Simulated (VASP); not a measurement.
Crystal: CaF2.

```
CELL_PARAMETERS angstrom
0.00000 2.76694 2.76694
2.76694 0.00000 2.76694
2.76694 2.76694 0.00000
ATOMIC_POSITIONS crystal
Ca 0.00000 0.00000 0.00000
F 0.75000 0.75000 0.75000
F 0.25000 0.25000 0.25000
```

Base run:

- Program: VASP 6.6.1
- Functional: LDA
- Potentials or basis: VASP PAW LDA potentials, release 64 (Ca_sv, F)
- Cutoff: 600 eV
- k mesh: 8 × 8 × 8
- Occupations: fermi-dirac, width 0.05 eV
- Spin: no spin polarisation

Its results: band gap on the k mesh 6.68 eV (least direct gap 6.94 eV); pressure -8.7 GPa.

Q: The run is repeated on the same cell with these changes: functional from LDA to r2SCAN; potentials or basis from VASP PAW LDA potentials, release 64 (Ca_sv, F) to VASP PAW PBE potentials, release 64 (Ca_sv, F); cutoff from 600 eV to 660 eV. What comes out?

A: Band gap on the k mesh 7.72 eV (least direct gap 7.97 eV); pressure -3.9 GPa.

Caveats: the cell stands under tension; the PAW data sets were made with another functional, which shifts forces and pressure a little (at least some runs).

A k mesh can miss the band edges.

Wall time of the runs with 3 atoms in the input: LDA single point, 36 s; r2SCAN single point, 3 min. They ran on one MPI rank of Intel Xeon 8259CL. Launch command: `mpirun -np 1 vasp_std > vasp.out`. The times give a sense of scale, and aren't a controlled comparison. The hosts were shared with other jobs.
